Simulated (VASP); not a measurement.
# NaF (I4/mmm) in VASP: notebook

Runs on NaF. Level: PBE. Tasks: single point.

All numbers are computed with VASP 6.6.1; they aren't measurements. Logs are shortened: lines on timing, memory, paths and dates and some standing lists are left out, and cuts for length are marked.

**1. The cell of the first run**

The structure is tetragonal, space group I4/mmm (No. 139). The conventional cell has a = 3.348 Å, b = 3.348 Å, c = 4.674 Å, α = 90.00°, β = 90.00°, γ = 90.00°. Na (site symmetry 4/mmm) has 6 F at 2.34 to 2.37 Å within 3.1 Å. Within 3.1 Å of F (site symmetry 4/mmm) lie 6 Na at 2.34 to 2.37 Å.

**2. Single point, PBE**

File INCAR:

```
SYSTEM = NaF
  ALGO = Normal
  EDIFF = 1E-6
  ENCUT = 600
  GGA = PE
  GGA_COMPAT = .FALSE.
  ISIF = 2
  ISMEAR = 0
  LASPH = .TRUE.
  LCHARG = .FALSE.
  LREAL = .FALSE.
  LWAVE = .FALSE.
  NBANDS = 22
  NELM = 120
  PREC = Accurate
  SIGMA = 0.02
```

File KPOINTS:

```
k-points
0
G
  8 8 6
  0 0 0
```

File POSCAR:

```
NaF
1.0
    3.3479626164      0.0000000000      0.0000000000
    0.0000000000      3.3479626164      0.0000000000
    0.0000000000      0.0000000000      4.6743504560
Na F
2 2
Direct
    0.0000000000      0.0000000000      0.0000000000
    0.5000000000      0.5000000000      0.5000000000
    0.5000000000      0.5000000000      0.0000000000
    0.0000000000      0.0000000000      0.5000000000
```

Potentials or basis: VASP PAW PBE potentials, release 64 (Na_pv, F).

Run with:

```console
cat potpaw_PBE.64/Na_pv/POTCAR potpaw_PBE.64/F/POTCAR > POTCAR
mpirun -np 1 vasp_std > vasp.out
```

OUTCAR:

```text
SYSTEM = NaF
   EDIFF = 1E-6
   ENCUT = 600
   GGA = PE
   ISIF = 2
   ISMEAR = 0
   LASPH = .TRUE.
   LREAL = .FALSE.
   NELM = 120
   PREC = Accurate

 ion  position               nearest neighbor table
   1  0.000  0.000  0.000-   4 2.34   4 2.34
   2  0.500  0.500  0.500-   3 2.34   3 2.34
   3  0.500  0.500  0.000-   2 2.34   2 2.34
   4  0.000  0.000  0.500-   1 2.34   1 2.34

  LATTYP: Found a simple tetragonal cell.
 ALAT       =     3.3479626164
 C/A-ratio  =     1.3961776135

  Lattice vectors:

 A1 = (   3.3479626164,   0.0000000000,   0.0000000000)
 A2 = (   0.0000000000,   3.3479626164,   0.0000000000)
 A3 = (   0.0000000000,   0.0000000000,   4.6743504560)

Analysis of symmetry for initial positions (statically):
=====================================================================
 Subroutine PRICEL returns following result:

  LATTYP: Found a body centered tetragonal cell.
 ALAT       =     3.3479626164
 C/A-ratio  =     1.3961776135

  Lattice vectors:

 A1 = (  -1.6739813082,  -1.6739813082,  -2.3371752280)
 A2 = (   1.6739813082,   1.6739813082,  -2.3371752280)
 A3 = (   1.6739813082,  -1.6739813082,   2.3371752280)

   2 primitive cells build up your supercell.

 Routine SETGRP: Setting up the symmetry group for a
 simple tetragonal supercell.

 Subroutine GETGRP returns: Found 16 space group operations
 (whereof 16 operations were pure point group operations)
 out of a pool of 16 trial point group operations.

The static configuration has the point symmetry D_4h.

Analysis of symmetry for dynamics (positions and initial velocities):
=====================================================================
 Subroutine PRICEL returns following result:

  LATTYP: Found a body centered tetragonal cell.
 ALAT       =     3.3479626164
 C/A-ratio  =     1.3961776135

  Lattice vectors:

 A1 = (  -1.6739813082,  -1.6739813082,  -2.3371752280)
 A2 = (   1.6739813082,   1.6739813082,  -2.3371752280)
 A3 = (   1.6739813082,  -1.6739813082,   2.3371752280)

   2 primitive cells build up your supercell.

 Routine SETGRP: Setting up the symmetry group for a
 simple tetragonal supercell.

 Subroutine GETGRP returns: Found 16 space group operations
 (whereof 16 operations were pure point group operations)
 out of a pool of 16 trial point group operations.

The dynamic configuration has the point symmetry D_4h.

 Subroutine INISYM returns: Found 16 space group operations
 (whereof 16 operations are pure point group operations),
 and found     2 'primitive' translations

----------------------------------------------------------------------------------------

                                     Primitive cell

  volume of cell :      26.1971

  direct lattice vectors                    reciprocal lattice vectors
    -1.673981308 -1.673981308 -2.337175228     0.000000000 -0.298689118 -0.213933467
     1.673981308  1.673981308 -2.337175228     0.298689118  0.000000000 -0.213933467
     1.673981308 -1.673981308  2.337175228     0.298689118 -0.298689118  0.000000000

  length of vectors
     3.326682264  3.326682264  3.326682264     0.367399942  0.367399942  0.422410201

  position of ions in fractional coordinates (direct lattice)
     0.000000000  0.000000000  0.000000000
     0.500000000  0.500000000  0.000000000

  ion indices of the primitive-cell ions
   primitive index   ion index
                 1           1
                 2           4

----------------------------------------------------------------------------------------

 KPOINTS: k-points

Automatic generation of k-mesh.
 Grid dimensions read from file:
 generate k-points for:    8    8    6

 Generating k-lattice:

  Cartesian coordinates                     Fractional coordinates (reciprocal lattice)
     0.037336140  0.000000000  0.000000000     0.125000000  0.000000000  0.000000000
     0.000000000  0.037336140  0.000000000     0.000000000  0.125000000  0.000000000
     0.000000000  0.000000000  0.035655578     0.000000000  0.000000000  0.166666667

  Length of vectors
     0.037336140  0.037336140  0.035655578

  Shift w.r.t. Gamma in fractional coordinates (k-lattice)
     0.000000000  0.000000000  0.000000000

 Subroutine IBZKPT returns following result:
 ===========================================

 Found     60 irreducible k-points:

 Following reciprocal coordinates:
            Coordinates               Weight
  0.000000  0.000000  0.000000      1.000000
  0.125000  0.000000  0.000000      4.000000
  0.250000  0.000000  0.000000      4.000000
  0.375000  0.000000  0.000000      4.000000
  0.500000  0.000000  0.000000      2.000000
  0.125000  0.125000  0.000000      4.000000
[... 16 lines left out ...]
  0.375000  0.125000  0.166667     16.000000
  0.500000  0.125000  0.166667      8.000000
 [... further k-points ...]
   k-points           NKPTS =     60   k-points in BZ     NKDIM =     60   number of bands    NBANDS=     22
   number of dos      NEDOS =    301   number of ions     NIONS =      4
   total plane-waves  NPLWV =  31360
   dimension x,y,z NGX =    28 NGY =   28 NGZ =   40
   dimension x,y,z NGXF=    56 NGYF=   56 NGZF=   80
   ions per type =               2   2
   NGX,Y,Z   is equivalent  to a cutoff of  13.90, 13.90, 14.23 a.u.
   NGXF,Y,Z  is equivalent  to a cutoff of  27.81, 27.81, 28.45 a.u.
 SYSTEM =  NaF
   PREC   = accura    normal or accurate (medium, high low for compatibility)
   ISTART =      0    job   : 0-new  1-cont  2-samecut
   ICHARG =      2    charge: 1-file 2-atom 10-const
   ISPIN  =      1    spin polarized calculation?
   LNONCOLLINEAR =      F non collinear calculations
   LSORBIT =      F    spin-orbit coupling
   LASPH  =      T    aspherical Exc in radial PAW
   ENCUT  =  600.0 eV  44.10 Ry    6.64 a.u.   6.69  6.69  9.34*2*pi/ulx,y,z
   NELM   =    120;   NELMIN=  2; NELMDL= -5     # of ELM steps
   EDIFF  = 0.1E-05   stopping-criterion for ELM
   LREAL  =      F    real-space projection
   EDIFFG = 0.1E-04   stopping-criterion for IOM
   NSW    =      0    number of steps for IOM
   IBRION =     -1    ionic relax: 0-MD 1-quasi-New 2-CG
   NFREE  =      0    steps in history (QN), initial steepest desc. (CG)
   ISIF   =      2    stress and relaxation
   ISYM   =      2    0-nonsym 1-usesym 2-fastsym
   POTIM  = 0.5000    time-step for ionic-motion
   TEBEG  =    0.0;   TEEND  =   0.0 temperature during run
   PSTRESS=    0.0 pullay stress
   NELECT =      28.0000    total number of electrons
   NUPDOWN=      -1.0000    fix difference up-down
   EMIN   =  10.00;   EMAX   =-10.00  energy-range for DOS
   EFERMI =   0.00;   METHOD = LEGACY
   ISMEAR =     0;   SIGMA  =   0.02  broadening in eV -4-tet -1-fermi 0-gaus
   EFERMI_NEDOS =   21; number of points for ismear=-14 and -15
   IALGO  =     38    algorithm
   IMIX   =      4    mixing-type and parameters
     AMIX     =   0.40;   BMIX     =  1.00
     AMIX_MAG =   1.60;   BMIX_MAG =  1.00
  volume/ion in A,a.u.               =      13.10        88.39
  Fermi-wavevector in a.u.,A,eV,Ry     =   1.328516  2.510531 24.013656  1.764954
  Thomas-Fermi vector in A             =   2.457747
   LORBIT       =      0    0 simple, 1 ext, 2 COOP (PROOUT), +10 PAW based schemes
   GGA     = PE    functional components
   LHFCALC =     F    Hartree Fock is set to
   AEXX    =    0.0000 exact exchange contribution
   IVDW    =     0    specifies the selected vdW correction
   LEPSILON=     F    determine dielectric tensor
   LRPA    =     F    only Hartree local field effects (RPA)
 non-spin polarized calculation
 Gauss-broadening in eV      SIGMA  =   0.02
  energy-cutoff  :      600.00
  volume of cell :       52.39
 maximum number of plane-waves:      1768
 NGX is ok and might be reduce to    28

 number of electron      28.0000007 magnetization

 Free energy of the ion-electron system (eV)
  ---------------------------------------------------
  ext. energy  EPLUGINS =         0.00000000
  ---------------------------------------------------
  free energy    TOTEN  =       -17.14111811 eV

  energy without entropy =      -17.14111811  energy(sigma->0) =      -17.14111811

 E-fermi :  -2.1359     XC(G=0):  -8.9108

 val. band max:       -2.3020381419   @ k =   0.0000   0.0000   0.0000
 cond. band min:       3.7280145644   @ k =   0.0000   0.0000   0.0000
 fundamental gap:      6.0300527064
 Fermi energy:        -2.1359307435

 k-point     1 :       0.0000    0.0000    0.0000
  band No.  band energies     occupation
      1     -21.5185      2.00000
      2     -21.4526      2.00000
      3     -21.4526      2.00000
      4     -21.4065      2.00000
      5     -21.4065      2.00000
      6     -21.4015      2.00000
[... 14 lines left out ...]
     21      16.3642      0.00000
     22      16.7016      0.00000

 k-point     2 :       0.1250    0.0000    0.0000
  band No.  band energies     occupation
      1     -21.6162      2.00000
      2     -21.5718      2.00000
      3     -21.5130      2.00000
      4     -21.4492      2.00000
      5     -21.4066      2.00000
      6     -21.4049      2.00000
[... 14 lines left out ...]
     21      16.4073      0.00000
     22      16.4858      0.00000

 k-point     3 :       0.2500    0.0000    0.0000
  band No.  band energies     occupation
      1     -21.7890      2.00000
      2     -21.7423      2.00000
      3     -21.4979      2.00000
      4     -21.4404      2.00000
      5     -21.4152      2.00000
      6     -21.4078      2.00000
[... 14 lines left out ...]
     21      16.4371      0.00000
     22      16.8288      0.00000

 k-point     4 :       0.3750    0.0000    0.0000
  band No.  band energies     occupation
      1     -21.8958      2.00000
      2     -21.8683      2.00000
      3     -21.4764      2.00000
      4     -21.4317      2.00000
      5     -21.4291      2.00000
      6     -21.4115      2.00000
[... 14 lines left out ...]
     21      17.0601      0.00000
     22      17.3975      0.00000

 k-point     5 :       0.5000    0.0000    0.0000
  band No.  band energies     occupation
      1     -21.9229      2.00000
      2     -21.9229      2.00000
      3     -21.4530      2.00000
      4     -21.4530      2.00000
      5     -21.4187      2.00000
      6     -21.4187      2.00000
[... 14 lines left out ...]
     21      17.4910      0.00000
     22      17.4910      0.00000

 k-point     6 :       0.1250    0.1250    0.0000
  band No.  band energies     occupation
      1     -21.6779      2.00000
      2     -21.6198      2.00000
      3     -21.5079      2.00000
      4     -21.4627      2.00000
      5     -21.4125      2.00000
      6     -21.4081      2.00000
[... 14 lines left out ...]
     21      16.3836      0.00000
     22      16.4292      0.00000

 k-point     7 :       0.2500    0.1250    0.0000
  band No.  band energies     occupation
      1     -21.7866      2.00000
      2     -21.7325      2.00000
      3     -21.4937      2.00000
      4     -21.4593      2.00000
      5     -21.4174      2.00000
      6     -21.4157      2.00000
[... 324 lines left out ...]
      6     -21.4187      2.00000
[... 14 lines left out ...]
     21      17.3890      0.00000
     22      17.3890      0.00000

 k-point    21 :       0.1250    0.1250    0.1667
  band No.  band energies     occupation
      1     -21.7487      2.00000
      2     -21.7155      2.00000
      3     -21.4656      2.00000
      4     -21.4593      2.00000
      5     -21.4158      2.00000
      6     -21.4046      2.00000
[... 14 lines left out ...]
     21      16.2582      0.00000
     22      16.8699      0.00000

 k-point    22 :       0.2500    0.1250    0.1667
  band No.  band energies     occupation
      1     -21.8393      2.00000
      2     -21.8015      2.00000
      3     -21.4698      2.00000
      4     -21.4517      2.00000
      5     -21.4189      2.00000
      6     -21.4112      2.00000
[... 14 lines left out ...]
     21      16.4699      0.00000
     22      16.8464      0.00000

 k-point    23 :       0.3750    0.1250    0.1667
  band No.  band energies     occupation
      1     -21.9093      2.00000
      2     -21.8859      2.00000
      3     -21.4589      2.00000
      4     -21.4379      2.00000
      5     -21.4241      2.00000
      6     -21.4206      2.00000
[... 14 lines left out ...]
     21      15.9307      0.00000
     22      16.8831      0.00000

 k-point    24 :       0.5000    0.1250    0.1667
  band No.  band energies     occupation
      1     -21.9270      2.00000
      2     -21.9270      2.00000
      3     -21.4411      2.00000
      4     -21.4411      2.00000
      5     -21.4265      2.00000
      6     -21.4265      2.00000
[... 14 lines left out ...]
     21      16.4380      0.00000
     22      16.4380      0.00000

 [... further k-points ...]

------------------------ aborting loop because EDIFF is reached ----------------------------------------

  FORCE on cell =-STRESS in cart. coord.  units (eV):
  Direction    XX          YY          ZZ          XY          YZ          ZX
  --------------------------------------------------------------------------------------
  -------------------------------------------------------------------------------------
  Total       -0.2869284     -0.2869284     -0.0003050      0.0000000     -0.0000000      0.0000000
  in kB       -8.7740805     -8.7740805     -0.0093271      0.0000000     -0.0000000      0.0000000
  external PRESSURE =      -5.8524960 kB  Pullay stress =       0.0000000 kB

 VOLUME and BASIS-vectors are now :
 -----------------------------------------------------------------------------
  energy-cutoff  :      600.00
  volume of cell :       52.39
      direct lattice vectors                 reciprocal lattice vectors
     3.347962616  0.000000000  0.000000000     0.298689118  0.000000000  0.000000000
     0.000000000  3.347962616  0.000000000     0.000000000  0.298689118  0.000000000
     0.000000000  0.000000000  4.674350456     0.000000000  0.000000000  0.213933467

 POSITION                                       TOTAL-FORCE (eV/Angst)
 -----------------------------------------------------------------------------------
      0.00000      0.00000      0.00000         0.000000      0.000000      0.000000
      1.67398      1.67398      2.33718         0.000000      0.000000      0.000000
      1.67398      1.67398      0.00000        -0.000000     -0.000000      0.000000
      0.00000      0.00000      2.33718         0.000000      0.000000      0.000000
 -----------------------------------------------------------------------------------
    total drift:                                0.000000      0.000000      0.000000

  FREE ENERGIE OF THE ION-ELECTRON SYSTEM (eV)
  ---------------------------------------------------
  free  energy   TOTEN  =       -17.1411181136 eV

  energy  without entropy=      -17.1411181136  energy(sigma->0) =      -17.14111811
```

It took 64 s on 1 thread of Intel Xeon (Emerald Rapids), shared host; peak memory 0.21 GiB.

Results:

- Free energy: -17.1411 eV
- Pressure: -0.6 GPa
- Band gap on the k mesh: 6.03 eV

A k mesh can miss the band edges.

**3. Single point, PBE**

This run uses another cell than the first one, of 13.13 Å³/atom.

File INCAR:

```
  PREC = Accurate
  ENCUT = 600
  EDIFF = 1E-6
  ISMEAR = 0
  SIGMA = 0.02
  LREAL = F
  LASPH = T
  NELM = 120
  ALGO = Normal
  ISIF = 2
  LWAVE = F
  LCHARG = F
  GGA = PE
  NBANDS = 22
  GGA_COMPAT = F
```

File KPOINTS:

```
regular mesh
0
Gamma
  8 8 6
```

Edit POSCAR of step 2 so:

```diff
@@ -4,3 +4,3 @@
     0.0000000000      3.3479626164      0.0000000000
-    0.0000000000      0.0000000000      4.6743504560
+    0.0000000000      0.0000000000      4.6841316907
 Na F
```

Potentials or basis: VASP PAW PBE potentials, release 64 (Na_pv, F).

Run with:

```console
cat potpaw_PBE.64/Na_pv/POTCAR potpaw_PBE.64/F/POTCAR > POTCAR
mpirun -np 1 vasp_std > vasp.out
```

It took 62 s on 1 thread of Intel Xeon (Emerald Rapids), shared host; peak memory 0.21 GiB.

The run converged. Its results:

```
Free energy            : -17.1413 eV
Pressure               : -0.7 GPa
Band gap on the k mesh : 6.02 eV
```

Stress tensor (GPa, compression positive):
```
-0.92  0.00  0.00
 0.00 -0.92  0.00
 0.00  0.00 -0.20
```

Levels at points of the mesh, in eV from the valence-band top:
```
           k point  band 12  band 13  band 14  band 15  band 16  band 17
(0.00, 0.00, 0.00)     0.00     0.00     0.00     6.02    12.81    13.05
(0.50, 0.00, 0.00)    -0.52    -0.23    -0.23     9.98     9.98    13.62
(0.50, 0.50, 0.00)    -0.38    -0.37    -0.37    12.67    12.67    13.07
(0.00, 0.00, 0.50)    -0.21    -0.21    -0.21     8.39     8.39    14.72
(0.50, 0.00, 0.50)    -0.23    -0.23    -0.23    10.46    10.46    12.01
(0.50, 0.50, 0.50)    -0.81    -0.54    -0.54    12.85    12.85    12.85
```

A k mesh can miss the band edges.
